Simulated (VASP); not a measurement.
# PtSeS4 (P-3m1) in VASP: notebook

The runs below take PtSeS4 through relaxation of shape and atoms at fixed volume, with PBE.

All numbers are computed with VASP 6.6.1; they aren't measurements. Logs are shortened: lines on timing, memory, paths and dates and some standing lists are left out, and cuts for length are marked.

**1. The cell of the first run**

The structure is trigonal, space group P-3m1 (No. 164). Conventional cell: a = 3.541 Å, b = 3.541 Å, c = 12.483 Å, α = 90.00°, β = 90.00°, γ = 120.00°. Pt (site symmetry -3m) has 6 S at 2.38 Å within 3.1 Å. Within 3.3 Å of Se (site symmetry -3m) lie 6 S at 2.51 Å. Within 3.2 Å of S (site symmetry 3m) lie 3 Pt at 2.38 Å and 3 S at 3.17 Å. S (site symmetry 3m) has 3 Se at 2.51 Å within 3.3 Å.

**2. Relaxation of shape and atoms at fixed volume, PBE (22.59 Å³/atom)**

INCAR reads:

```
SYSTEM = PtSeS4
PREC = Accurate
ENCUT = 500
EDIFF = 1E-7
ISMEAR = 0
SIGMA = 0.02
LREAL = .False.
LASPH = .True.
NELM = 120
ALGO = Normal
ISIF = 4
LWAVE = .False.
LCHARG = .False.
GGA = PE
IBRION = 2
NSW = 50
EDIFFG = -0.01
GGA_COMPAT = .False.
NELMIN = 4
```

KPOINTS reads:

```
regular mesh
0
Gamma
  12 12 2
  0 0 0
```

POSCAR reads:

```
PtSeS4
1.0
    3.5406782118      0.0000000000      0.0000000000
   -1.7703391059      3.0663172780      0.0000000000
    0.0000000000      0.0000000000     12.4826038699
Pt Se S
1 1 4
Direct
    0.0000000000      0.0000000000      0.5000000000
    0.0000000000      0.0000000000      0.0000000000
    0.6666666667      0.3333333333      0.5972097052
    0.6666666667      0.3333333333      0.1160236584
    0.3333333333      0.6666666667      0.8839763416
    0.3333333333      0.6666666667      0.4027902948
```

Potentials or basis: VASP PAW PBE potentials, release 64 (Pt, Se, S).

Launch:

```
> cat potpaw_PBE.64/Pt/POTCAR potpaw_PBE.64/Se/POTCAR potpaw_PBE.64/S/POTCAR > POTCAR
> mpirun -np 1 vasp_std > vasp.out
```

OUTCAR:

```text
SYSTEM = PtSeS4
   PREC = Accurate
   ENCUT = 500
   EDIFF = 1E-7
   ISMEAR = 0
   LREAL = .False.
   LASPH = .True.
   NELM = 120
   ISIF = 4
   GGA = PE
   IBRION = 2
   NSW = 50
   EDIFFG = -0.01
   NELMIN = 4

 ion  position               nearest neighbor table
   1  0.000  0.000  0.500-   3 2.38   6 2.38   6 2.38   3 2.38   3 2.38   6 2.38
   2  0.000  0.000  0.000-   4 2.51   5 2.51   5 2.51   4 2.51   4 2.51   5 2.51
   3  0.667  0.333  0.597-   1 2.38   1 2.38   1 2.38
   4  0.667  0.333  0.116-   2 2.51   2 2.51   2 2.51
   5  0.333  0.667  0.884-   2 2.51   2 2.51   2 2.51
   6  0.333  0.667  0.403-   1 2.38   1 2.38   1 2.38

  LATTYP: Found a hexagonal cell.
 ALAT       =     3.5406782118
 C/A-ratio  =     3.5254838546

  Lattice vectors:

 A1 = (   3.5406782118,   0.0000000000,   0.0000000000)
 A2 = (  -1.7703391059,   3.0663172780,   0.0000000000)
 A3 = (   0.0000000000,   0.0000000000,  12.4826038699)

Analysis of symmetry for initial positions (statically):
=====================================================================
 Subroutine PRICEL returns:
 Original cell was already a primitive cell.

 Routine SETGRP: Setting up the symmetry group for a
 hexagonal supercell.

 Subroutine GETGRP returns: Found 12 space group operations
 (whereof 12 operations were pure point group operations)
 out of a pool of 24 trial point group operations.

The static configuration has the point symmetry D_3d.

Analysis of symmetry for dynamics (positions and initial velocities):
=====================================================================
 Subroutine PRICEL returns:
 Original cell was already a primitive cell.

 Routine SETGRP: Setting up the symmetry group for a
 hexagonal supercell.

 Subroutine GETGRP returns: Found 12 space group operations
 (whereof 12 operations were pure point group operations)
 out of a pool of 24 trial point group operations.

The dynamic configuration has the point symmetry D_3d.

 Subroutine INISYM returns: Found 12 space group operations
 (whereof 12 operations are pure point group operations),
 and found     1 'primitive' translations

----------------------------------------------------------------------------------------

                                     Primitive cell

  volume of cell :     135.5217

  direct lattice vectors                    reciprocal lattice vectors
     3.540678212  0.000000000  0.000000000     0.282431766  0.163062056  0.000000000
    -1.770339106  3.066317278  0.000000000     0.000000000  0.326124112  0.000000000
     0.000000000  0.000000000 12.482603870     0.000000000  0.000000000  0.080111490

  length of vectors
     3.540678212  3.540678212 12.482603870     0.326124112  0.326124112  0.080111490

  position of ions in fractional coordinates (direct lattice)
     0.000000000  0.000000000  0.500000000
     0.000000000  0.000000000  0.000000000
     0.666666667  0.333333333  0.597209705
     0.666666667  0.333333333  0.116023658
     0.333333333  0.666666667  0.883976342
     0.333333333  0.666666667  0.402790295

  ion indices of the primitive-cell ions
   primitive index   ion index
                 1           1
                 2           2
                 3           3
                 4           4
                 5           5
                 6           6

----------------------------------------------------------------------------------------

 KPOINTS: regular mesh

Automatic generation of k-mesh.
 Grid dimensions read from file:
 generate k-points for:   12   12    2

 Generating k-lattice:

  Cartesian coordinates                     Fractional coordinates (reciprocal lattice)
     0.023535980  0.013588505  0.000000000     0.083333333  0.000000000  0.000000000
     0.000000000  0.027177009  0.000000000     0.000000000  0.083333333  0.000000000
     0.000000000  0.000000000  0.040055745     0.000000000  0.000000000  0.500000000

  Length of vectors
     0.027177009  0.027177009  0.040055745

  Shift w.r.t. Gamma in fractional coordinates (k-lattice)
     0.000000000  0.000000000  0.000000000

 Subroutine IBZKPT returns following result:
 ===========================================

 Found     38 irreducible k-points:

 Following reciprocal coordinates:
            Coordinates               Weight
  0.000000  0.000000  0.000000      1.000000
  0.083333  0.000000  0.000000      6.000000
  0.166667  0.000000  0.000000      6.000000
  0.250000  0.000000  0.000000      6.000000
  0.333333  0.000000  0.000000      6.000000
  0.416667 -0.000000  0.000000      6.000000
[... 16 lines left out ...]
  0.250000  0.000000  0.500000      6.000000
  0.333333  0.000000  0.500000      6.000000
 [... further k-points ...]
   k-points           NKPTS =     38   k-points in BZ     NKDIM =     38   number of bands    NBANDS=     24
   number of dos      NEDOS =    301   number of ions     NIONS =      6
   total plane-waves  NPLWV =  75264
   dimension x,y,z NGX =    28 NGY =   28 NGZ =   96
   dimension x,y,z NGXF=    56 NGYF=   56 NGZF=  192
   ions per type =               1   1   4
   NGX,Y,Z   is equivalent  to a cutoff of  13.15, 13.15, 12.79 a.u.
   NGXF,Y,Z  is equivalent  to a cutoff of  26.29, 26.29, 25.57 a.u.
 SYSTEM =  PtSeS4
   PREC   = accura    normal or accurate (medium, high low for compatibility)
   ISTART =      0    job   : 0-new  1-cont  2-samecut
   ICHARG =      2    charge: 1-file 2-atom 10-const
   ISPIN  =      1    spin polarized calculation?
   LNONCOLLINEAR =      F non collinear calculations
   LSORBIT =      F    spin-orbit coupling
   LASPH  =      T    aspherical Exc in radial PAW
   ENCUT  =  500.0 eV  36.75 Ry    6.06 a.u.   6.46  6.46 22.76*2*pi/ulx,y,z
   NELM   =    120;   NELMIN=  4; NELMDL= -5     # of ELM steps
   EDIFF  = 0.1E-06   stopping-criterion for ELM
   LREAL  =      F    real-space projection
   EDIFFG = -.1E-01   stopping-criterion for IOM
   NSW    =     50    number of steps for IOM
   IBRION =      2    ionic relax: 0-MD 1-quasi-New 2-CG
   NFREE  =      1    steps in history (QN), initial steepest desc. (CG)
   ISIF   =      4    stress and relaxation
   ISYM   =      2    0-nonsym 1-usesym 2-fastsym
   POTIM  = 0.5000    time-step for ionic-motion
   TEBEG  =    0.0;   TEEND  =   0.0 temperature during run
   PSTRESS=    0.0 pullay stress
   NELECT =      40.0000    total number of electrons
   NUPDOWN=      -1.0000    fix difference up-down
   EMIN   =  10.00;   EMAX   =-10.00  energy-range for DOS
   EFERMI =   0.00;   METHOD = LEGACY
   ISMEAR =     0;   SIGMA  =   0.02  broadening in eV -4-tet -1-fermi 0-gaus
   EFERMI_NEDOS =   21; number of points for ismear=-14 and -15
   IALGO  =     38    algorithm
   IMIX   =      4    mixing-type and parameters
     AMIX     =   0.40;   BMIX     =  1.00
     AMIX_MAG =   1.60;   BMIX_MAG =  1.00
  volume/ion in A,a.u.               =      22.59       152.42
  Fermi-wavevector in a.u.,A,eV,Ry     =   1.089997  2.059795 16.164989  1.188093
  Thomas-Fermi vector in A             =   2.226212
   LORBIT       =      0    0 simple, 1 ext, 2 COOP (PROOUT), +10 PAW based schemes
   GGA     = PE    functional components
   LHFCALC =     F    Hartree Fock is set to
   AEXX    =    0.0000 exact exchange contribution
   IVDW    =     0    specifies the selected vdW correction
   LEPSILON=     F    determine dielectric tensor
   LRPA    =     F    only Hartree local field effects (RPA)
 conjugate gradient relaxation of ions
 non-spin polarized calculation
 Gauss-broadening in eV      SIGMA  =   0.02
  energy-cutoff  :      500.00
  volume of cell :      135.52
 maximum number of plane-waves:      3513
 NGX is ok and might be reduce to    28

--------------------------------------- Ionic step        1  -------------------------------------------

 number of electron      39.9999998 magnetization

 Free energy of the ion-electron system (eV)
  ---------------------------------------------------
  ext. energy  EPLUGINS =         0.00000000
  ---------------------------------------------------
  free energy    TOTEN  =       -26.29667582 eV

  energy without entropy =      -26.29667582  energy(sigma->0) =      -26.29667582

------------------------ aborting loop because EDIFF is reached ----------------------------------------

  FORCE on cell =-STRESS in cart. coord.  units (eV):
  Direction    XX          YY          ZZ          XY          YZ          ZX
  --------------------------------------------------------------------------------------
  -------------------------------------------------------------------------------------
  Total        2.5010507      2.5010507      1.8285875      0.0000000      0.0000000      0.0000000
  in kB       29.5681631     29.5681630     21.6181039      0.0000000      0.0000000      0.0000000
  external PRESSURE =      26.9181433 kB  Pullay stress =       0.0000000 kB

 VOLUME and BASIS-vectors are now :
 -----------------------------------------------------------------------------
  energy-cutoff  :      500.00
  volume of cell :      135.52
      direct lattice vectors                 reciprocal lattice vectors
     3.540678212  0.000000000  0.000000000     0.282431766  0.163062056  0.000000000
    -1.770339106  3.066317278  0.000000000     0.000000000  0.326124112  0.000000000
     0.000000000  0.000000000 12.482603870     0.000000000  0.000000000  0.080111490
[... 241 lines left out ...]
 POSITION                                       TOTAL-FORCE (eV/Angst)
 -----------------------------------------------------------------------------------
      0.00000      0.00000      6.12340         0.000000      0.000000      0.000000
      0.00000      0.00000      0.00000         0.000000      0.000000      0.000000
      1.78730      1.03190      7.34808         0.000000     -0.000000     -0.003710
      1.78730      1.03190      1.46016         0.000000      0.000000      0.018100
     -0.00000      2.06380     10.78664        -0.000000     -0.000000     -0.018100
     -0.00000      2.06380      4.89872        -0.000000      0.000000      0.003710
 -----------------------------------------------------------------------------------
    total drift:                                0.000000     -0.000000     -0.000000

  FREE ENERGIE OF THE ION-ELECTRON SYSTEM (eV)
  ---------------------------------------------------
  free  energy   TOTEN  =       -26.3262863936 eV

  energy  without entropy=      -26.3262863936  energy(sigma->0) =      -26.32628639

--------------------------------------- Ionic step        8  -------------------------------------------

 number of electron      39.9999996 magnetization

 Free energy of the ion-electron system (eV)
  ---------------------------------------------------
  ext. energy  EPLUGINS =         0.00000000
  ---------------------------------------------------
  free energy    TOTEN  =       -26.32632575 eV

  energy without entropy =      -26.32632575  energy(sigma->0) =      -26.32632575

 E-fermi :   3.7493     XC(G=0):  -9.2575

 val. band max:        3.6507430836   @ k =   0.0833   0.0833   0.0000
 cond. band min:       4.5115017901   @ k =   0.0000   0.0000   0.5000
 fundamental gap:      0.8607587065
 Fermi energy:         3.7493411441

 k-point     1 :       0.0000    0.0000    0.0000
  band No.  band energies     occupation
      1     -12.8001      2.00000
      2     -10.6386      2.00000
      3      -8.9956      2.00000
      4      -8.4062      2.00000
      5      -5.4677      2.00000
      6      -2.1875      2.00000
[... 16 lines left out ...]
     23       5.2923      0.00000
     24       6.5455      0.00000
[... 598 lines left out ...]
      2      -9.5161      2.00000
      3      -8.6517      2.00000
      4      -8.4258      2.00000
      5      -7.0284      2.00000
      6      -2.2384      2.00000
[... 16 lines left out ...]
     23       6.1305      0.00000
     24       6.3278      0.00000

 [... further k-points ...]

------------------------ aborting loop because EDIFF is reached ----------------------------------------

  FORCE on cell =-STRESS in cart. coord.  units (eV):
  Direction    XX          YY          ZZ          XY          YZ          ZX
  --------------------------------------------------------------------------------------
  -------------------------------------------------------------------------------------
  Total        0.1982311      0.1982311      0.2051532      0.0000000      0.0000000      0.0000000
  in kB        2.3435473      2.3435473      2.4253822      0.0000000      0.0000000      0.0000000
  external PRESSURE =       2.3708256 kB  Pullay stress =       0.0000000 kB

 VOLUME and BASIS-vectors are now :
 -----------------------------------------------------------------------------
  energy-cutoff  :      500.00
  volume of cell :      135.52
      direct lattice vectors                 reciprocal lattice vectors
     3.574097866  0.000000000  0.000000000     0.279790884  0.161537342 -0.000000000
    -1.787048933  3.095259548 -0.000000000    -0.000000000  0.323074684 -0.000000000
     0.000000000  0.000000000 12.250257708    -0.000000000  0.000000000  0.081630936

 POSITION                                       TOTAL-FORCE (eV/Angst)
 -----------------------------------------------------------------------------------
      0.00000      0.00000      6.12513         0.000000      0.000000      0.000000
      0.00000      0.00000      0.00000         0.000000      0.000000     -0.000000
      1.78705      1.03175      7.34982         0.000000     -0.000000     -0.000413
      1.78705      1.03175      1.46206        -0.000000      0.000000      0.002595
     -0.00000      2.06351     10.78820         0.000000     -0.000000     -0.002595
     -0.00000      2.06351      4.90044        -0.000000      0.000000      0.000413
 -----------------------------------------------------------------------------------
    total drift:                                0.000000     -0.000000     -0.000000

  FREE ENERGIE OF THE ION-ELECTRON SYSTEM (eV)
  ---------------------------------------------------
  free  energy   TOTEN  =       -26.3263257473 eV

  energy  without entropy=      -26.3263257473  energy(sigma->0) =      -26.32632575

 reached required accuracy - stopping structural energy minimisation
```

It took 13 min on 1 thread of Oxide Virtual Turin-like, shared host; peak memory 0.3 GiB.

What came out:

| Property | Result |
| --- | --- |
| Free energy | -26.3263 eV |
| Energy gained by relaxing | 4.9 meV/atom |
| Ionic steps | 8 |
| Pressure after relaxing | 0.2 GPa |
| Band gap on the k mesh | 0.86 eV (least direct gap 1.32 eV) |

Forces on the atoms (eV/Å):
```
Pt   0.000  0.000  0.000
Se   0.000  0.000  0.000
S    0.000  0.000  0.000
S    0.000  0.000  0.003
S    0.000  0.000 -0.003
S    0.000  0.000  0.000
```

The path:
```
step  energy change (eV)  largest force (eV/Å)  pressure (GPa)  volume (Å³)
   1              0.0000                0.3940            2.69       135.52
   2             -0.0178                0.1627            1.71       135.52
   3             -0.0244                0.1276            0.55       135.52
   4             -0.0245                0.1041            0.65       135.52
   5             -0.0280                0.0592            0.47       135.52
   6             -0.0296                0.0162            0.23       135.52
   7             -0.0296                0.0181            0.25       135.52
   8             -0.0296                0.0026            0.24       135.52
```

Final structure:
```xyz
6
Lattice="3.5741 0.0000 0.0000 -1.7870 3.0953 0.0000 0.0000 0.0000 12.2503" Properties=species:S:1:pos:R:3 pbc="T T T"
Pt    0.0000    0.0000    6.1251
Se    0.0000    0.0000    0.0000
S     1.7870    1.0318    7.3498
S     1.7870    1.0318    1.4621
S     0.0000    2.0635   10.7882
S     0.0000    2.0635    4.9004
```

Caveat: spin-orbit coupling is left out, which moves the levels of the heavy elements; this functional lacks dispersion, which binds layers or chains, so the pressure and a relaxed spacing across them are unreliable.

(Continued in part 2 of 2.)
